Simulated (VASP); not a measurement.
# Er4Cl (Pm-3m) in VASP: single point with PBE

Aim: the single point of Er4Cl with PBE.

All numbers are computed with VASP 6.6.1; they aren't measurements. Logs are shortened: lines on timing, memory, paths and dates and some standing lists are left out, and cuts for length are marked.

## Step 1: The cell of the first run

The structure is cubic, space group Pm-3m (No. 221). The conventional cell has a = 5.199 Å, b = 5.199 Å, c = 5.199 Å, α = 90.00°, β = 90.00°, γ = 90.00°. Er (site symmetry m-3m) has 12 Er at 3.68 Å and 8 Cl at 4.50 Å within 4.8 Å. Er (site symmetry 4/mmm) has 2 Cl at 2.60 Å within 3.4 Å. Cl (site symmetry m-3m) has 6 Er at 2.60 Å within 3.4 Å.

The cell was generated, and may not be a known phase.

## Step 2: Single point, PBE

INCAR

```
PREC = Accurate ; ENCUT = 690
EDIFF = 1E-6 ; ISMEAR = 0
SIGMA = 0.1 ; LREAL = F
LASPH = T ; NELM = 300
ALGO = All ; ISIF = 2
LWAVE = F ; LCHARG = F
GGA = PE ; NBANDS = 56
GGA_COMPAT = F ; LMAXMIX = 6
ISEARCH = 1 ; KPAR = 4
```

KPOINTS

```
regular mesh
0
Gamma
  4 4 4
```

POSCAR

```
Er4Cl
1.0
    5.1985714653      0.0000000000      0.0000000000
    0.0000000000      5.1985714653      0.0000000000
    0.0000000000      0.0000000000      5.1985714653
Er Cl
4 1
Direct
    0.0000000000      0.0000000000      0.0000000000
    0.5000000000      0.5000000000      0.0000000000
    0.5000000000      0.0000000000      0.5000000000
    0.0000000000      0.5000000000      0.5000000000
    0.5000000000      0.5000000000      0.5000000000
```

Potentials or basis: VASP PAW PBE potentials, release 64 (Er, Cl).

Run with:

```
$ cat potpaw_PBE.64/Er/POTCAR potpaw_PBE.64/Cl/POTCAR > POTCAR
$ mpirun -np 4 vasp_std > vasp.out
```

OUTCAR:

```text
PREC = Accurate
   ENCUT = 690
   EDIFF = 1E-6
   ISMEAR = 0
   LREAL = F
   LASPH = T
   NELM = 300
   ISIF = 2
   GGA = PE

 ion  position               nearest neighbor table
   1  0.000  0.000  0.000-   2 3.68   3 3.68   4 3.68   3 3.68   4 3.68   2 3.68   4 3.68   4 3.68
                             2 3.68   3 3.68   3 3.68   2 3.68
   2  0.500  0.500  0.000-   5 2.60   5 2.60   4 3.68   1 3.68   3 3.68   4 3.68   3 3.68   1 3.68
                             3 3.68   3 3.68   1 3.68   4 3.68   4 3.68   1 3.68
   3  0.500  0.000  0.500-   5 2.60   5 2.60   4 3.68   1 3.68   1 3.68   2 3.68   2 3.68   4 3.68
                             2 3.68   2 3.68   1 3.68   4 3.68   1 3.68   4 3.68
   4  0.000  0.500  0.500-   5 2.60   5 2.60   3 3.68   1 3.68   1 3.68   2 3.68   1 3.68   3 3.68
                             1 3.68   2 3.68   3 3.68   2 3.68   2 3.68   3 3.68
   5  0.500  0.500  0.500-   2 2.60   3 2.60   4 2.60   2 2.60   3 2.60   4 2.60

  LATTYP: Found a simple cubic cell.
 ALAT       =     5.1985714653

  Lattice vectors:

 A1 = (   5.1985714653,   0.0000000000,   0.0000000000)
 A2 = (   0.0000000000,   5.1985714653,   0.0000000000)
 A3 = (   0.0000000000,   0.0000000000,   5.1985714653)

Analysis of symmetry for initial positions (statically):
=====================================================================
 Subroutine PRICEL returns:
 Original cell was already a primitive cell.

 Routine SETGRP: Setting up the symmetry group for a
 simple cubic supercell.

 Subroutine GETGRP returns: Found 48 space group operations
 (whereof 48 operations were pure point group operations)
 out of a pool of 48 trial point group operations.

The static configuration has the point symmetry O_h .

Analysis of symmetry for dynamics (positions and initial velocities):
=====================================================================
 Subroutine PRICEL returns:
 Original cell was already a primitive cell.

 Routine SETGRP: Setting up the symmetry group for a
 simple cubic supercell.

 Subroutine GETGRP returns: Found 48 space group operations
 (whereof 48 operations were pure point group operations)
 out of a pool of 48 trial point group operations.

The dynamic configuration has the point symmetry O_h .

 Subroutine INISYM returns: Found 48 space group operations
 (whereof 48 operations are pure point group operations),
 and found     1 'primitive' translations

----------------------------------------------------------------------------------------

                                     Primitive cell

  volume of cell :     140.4921

  direct lattice vectors                    reciprocal lattice vectors
     5.198571465  0.000000000  0.000000000     0.192360537  0.000000000  0.000000000
     0.000000000  5.198571465  0.000000000     0.000000000  0.192360537  0.000000000
     0.000000000  0.000000000  5.198571465     0.000000000  0.000000000  0.192360537

  length of vectors
     5.198571465  5.198571465  5.198571465     0.192360537  0.192360537  0.192360537

  position of ions in fractional coordinates (direct lattice)
     0.000000000  0.000000000  0.000000000
     0.500000000  0.500000000  0.000000000
     0.500000000  0.000000000  0.500000000
     0.000000000  0.500000000  0.500000000
     0.500000000  0.500000000  0.500000000

  ion indices of the primitive-cell ions
   primitive index   ion index
                 1           1
                 2           2
                 3           3
                 4           4
                 5           5

----------------------------------------------------------------------------------------

 KPOINTS: regular mesh

Automatic generation of k-mesh.
 Grid dimensions read from file:
 generate k-points for:    4    4    4

 Generating k-lattice:

  Cartesian coordinates                     Fractional coordinates (reciprocal lattice)
     0.048090134  0.000000000  0.000000000     0.250000000  0.000000000  0.000000000
     0.000000000  0.048090134  0.000000000     0.000000000  0.250000000  0.000000000
     0.000000000  0.000000000  0.048090134     0.000000000  0.000000000  0.250000000

  Length of vectors
     0.048090134  0.048090134  0.048090134

  Shift w.r.t. Gamma in fractional coordinates (k-lattice)
     0.000000000  0.000000000  0.000000000

 Subroutine IBZKPT returns following result:
 ===========================================

 Found     10 irreducible k-points:

 Following reciprocal coordinates:
            Coordinates               Weight
  0.000000  0.000000  0.000000      1.000000
  0.250000  0.000000  0.000000      6.000000
  0.500000  0.000000  0.000000      3.000000
  0.250000  0.250000  0.000000     12.000000
  0.500000  0.250000  0.000000     12.000000
  0.500000  0.500000  0.000000      3.000000
  0.250000  0.250000  0.250000      8.000000
  0.500000  0.250000  0.250000     12.000000
  0.500000  0.500000  0.250000      6.000000
  0.500000  0.500000  0.500000      1.000000
   k-points           NKPTS =     10   k-points in BZ     NKDIM =     10   number of bands    NBANDS=     56
   number of dos      NEDOS =    301   number of ions     NIONS =      5
   total plane-waves  NPLWV = 110592
   dimension x,y,z NGX =    48 NGY =   48 NGZ =   48
   dimension x,y,z NGXF=    96 NGYF=   96 NGZF=   96
   ions per type =               4   1
   NGX,Y,Z   is equivalent  to a cutoff of  15.35, 15.35, 15.35 a.u.
   NGXF,Y,Z  is equivalent  to a cutoff of  30.70, 30.70, 30.70 a.u.
 SYSTEM =  unknown system
   PREC   = accura    normal or accurate (medium, high low for compatibility)
   ISTART =      0    job   : 0-new  1-cont  2-samecut
   ICHARG =      2    charge: 1-file 2-atom 10-const
   ISPIN  =      1    spin polarized calculation?
   LNONCOLLINEAR =      F non collinear calculations
   LSORBIT =      F    spin-orbit coupling
   LASPH  =      T    aspherical Exc in radial PAW
   ENCUT  =  690.0 eV  50.71 Ry    7.12 a.u.  11.13 11.13 11.13*2*pi/ulx,y,z
   NELM   =    300;   NELMIN=  2; NELMDL= -5     # of ELM steps
   EDIFF  = 0.1E-05   stopping-criterion for ELM
   LREAL  =      F    real-space projection
   EDIFFG = 0.1E-04   stopping-criterion for IOM
   NSW    =      0    number of steps for IOM
   IBRION =     -1    ionic relax: 0-MD 1-quasi-New 2-CG
   NFREE  =      0    steps in history (QN), initial steepest desc. (CG)
   ISIF   =      2    stress and relaxation
   ISYM   =      2    0-nonsym 1-usesym 2-fastsym
   POTIM  = 0.5000    time-step for ionic-motion
   TEBEG  =    0.0;   TEEND  =   0.0 temperature during run
   PSTRESS=    0.0 pullay stress
   NELECT =      95.0000    total number of electrons
   NUPDOWN=      -1.0000    fix difference up-down
   EMIN   =  10.00;   EMAX   =-10.00  energy-range for DOS
   EFERMI =   0.00;   METHOD = LEGACY
   ISMEAR =     0;   SIGMA  =   0.10  broadening in eV -4-tet -1-fermi 0-gaus
   EFERMI_NEDOS =   21; number of points for ismear=-14 and -15
   IALGO  =     58    algorithm
   IMIX   =      4    mixing-type and parameters
     AMIX     =   0.40;   BMIX     =  1.00
     AMIX_MAG =   1.60;   BMIX_MAG =  1.00
  volume/ion in A,a.u.               =      28.10       189.62
  Fermi-wavevector in a.u.,A,eV,Ry     =   1.436918  2.715381 28.092406  2.064734
  Thomas-Fermi vector in A             =   2.556053
   LORBIT       =      0    0 simple, 1 ext, 2 COOP (PROOUT), +10 PAW based schemes
   GGA     = PE    functional components
   LHFCALC =     F    Hartree Fock is set to
   AEXX    =    0.0000 exact exchange contribution
   IVDW    =     0    specifies the selected vdW correction
   LEPSILON=     F    determine dielectric tensor
   LRPA    =     F    only Hartree local field effects (RPA)
 non-spin polarized calculation
 Gauss-broadening in eV      SIGMA  =   0.10
  energy-cutoff  :      690.00
  volume of cell :      140.49
 maximum number of plane-waves:      5832
 NGX is ok and might be reduce to    48
   NGX = 23   NGY = 23   NGZ = 23

 number of electron      94.9999989 magnetization

 Free energy of the ion-electron system (eV)
  ---------------------------------------------------
  ext. energy  EPLUGINS =         0.00000000
  ---------------------------------------------------
  free energy    TOTEN  =       -19.50810294 eV

  energy without entropy =      -18.92946172  energy(sigma->0) =      -19.21878233

 E-fermi :   2.9872     XC(G=0): -10.0916

 val. band max:        2.9764401249   @ k =   0.2500   0.0000   0.0000
 cond. band min:       2.9874395753   @ k =   0.2500   0.0000   0.0000
 fundamental gap:      0.0109994504
 Fermi energy:         2.9872489322

 k-point     1 :       0.0000    0.0000    0.0000
  band No.  band energies     occupation
      1     -45.1626      2.00000
      2     -45.1167      2.00000
      3     -45.0909      2.00000
      4     -45.0909      2.00000
      5     -19.9028      2.00000
      6     -19.9028      2.00000
[... 48 lines left out ...]
     55       5.4878      0.00000
     56       5.6891      0.00000

 k-point     2 :       0.2500    0.0000    0.0000
  band No.  band energies     occupation
      1     -45.1602      2.00000
      2     -45.1151      2.00000
      3     -45.0947      2.00000
      4     -45.0908      2.00000
      5     -19.9579      2.00000
      6     -19.8757      2.00000
[... 48 lines left out ...]
     55       4.9644      0.00000
     56       5.3253      0.00000

 k-point     3 :       0.5000    0.0000    0.0000
  band No.  band energies     occupation
      1     -45.1578      2.00000
      2     -45.1122      2.00000
      3     -45.0998      2.00000
      4     -45.0908      2.00000
      5     -20.0261      2.00000
      6     -19.8433      2.00000
[... 346 lines left out ...]
 k-point     9 :       0.5000    0.5000    0.2500
  band No.  band energies     occupation
      1     -45.1563      2.00000
      2     -45.1014      2.00000
      3     -45.1012      2.00000
      4     -45.1012      2.00000
      5     -20.5600      2.00000
      6     -19.6963      2.00000
[... 48 lines left out ...]
     55       3.8667      0.00000
     56       5.2849      0.00000

 k-point    10 :       0.5000    0.5000    0.5000
  band No.  band energies     occupation
      1     -45.1562      2.00000
      2     -45.1012      2.00000
      3     -45.1012      2.00000
      4     -45.1012      2.00000
      5     -20.6908      2.00000
      6     -19.7438      2.00000
[... 48 lines left out ...]
     55       3.8119      0.00000
     56       5.6393      0.00000

------------------------ aborting loop because EDIFF is reached ----------------------------------------

  FORCE on cell =-STRESS in cart. coord.  units (eV):
  Direction    XX          YY          ZZ          XY          YZ          ZX
  --------------------------------------------------------------------------------------
  -------------------------------------------------------------------------------------
  Total        3.4882109      3.4882109      3.4882109     -0.0000000     -0.0000000     -0.0000000
  in kB       39.7796777     39.7796777     39.7796777     -0.0000000     -0.0000000     -0.0000000
  external PRESSURE =      39.7796777 kB  Pullay stress =       0.0000000 kB

 VOLUME and BASIS-vectors are now :
 -----------------------------------------------------------------------------
  energy-cutoff  :      690.00
  volume of cell :      140.49
      direct lattice vectors                 reciprocal lattice vectors
     5.198571465  0.000000000  0.000000000     0.192360537  0.000000000  0.000000000
     0.000000000  5.198571465  0.000000000     0.000000000  0.192360537  0.000000000
     0.000000000  0.000000000  5.198571465     0.000000000  0.000000000  0.192360537

 POSITION                                       TOTAL-FORCE (eV/Angst)
 -----------------------------------------------------------------------------------
      0.00000      0.00000      0.00000         0.000000      0.000000      0.000000
      2.59929      2.59929      0.00000         0.000000      0.000000      0.000000
      2.59929      0.00000      2.59929         0.000000      0.000000      0.000000
      0.00000      2.59929      2.59929         0.000000      0.000000      0.000000
      2.59929      2.59929      2.59929         0.000000      0.000000      0.000000
 -----------------------------------------------------------------------------------
    total drift:                                0.000000      0.000000     -0.000000

  FREE ENERGIE OF THE ION-ELECTRON SYSTEM (eV)
  ---------------------------------------------------
  free  energy   TOTEN  =       -19.5081029370 eV

  energy  without entropy=      -18.9294627618  energy(sigma->0) =      -19.21878285
```

It took 8.4 min on 4 MPI ranks of Intel Xeon 6975P-C (Granite Rapids), shared host; peak memory 0.46 GiB.

What came out:

- Free energy: -19.5081 eV
- Pressure: 4.0 GPa
- Band gap on the k mesh: zero (an odd number of electrons rules out a gap without spin polarisation)

Levels at points of the mesh, in eV from the Fermi level:
```csv
k point,band 48,band 49,band 50,band 51,band 52,band 53
"(0.00, 0.00, 0.00)",-0.03,-0.03,-0.03,-0.03,0.02,0.02
"(0.50, 0.00, 0.00)",-0.05,-0.04,-0.03,0.26,0.36,0.61
"(0.50, 0.50, 0.00)",-0.03,-0.03,-0.03,-0.03,0.28,0.77
"(0.50, 0.50, 0.50)",-0.03,-0.03,-0.02,-0.02,-0.02,0.82
```

Caveat: the cell stands under pressure; spin-orbit coupling is left out, which moves the levels of the heavy elements; the run has no spin polarisation; semilocal functionals describe open f shells poorly, which spoils levels, moments and volumes. With open d or f shells a metallic result of PBE can be an artefact of self-interaction; +U or a hybrid may open a gap.
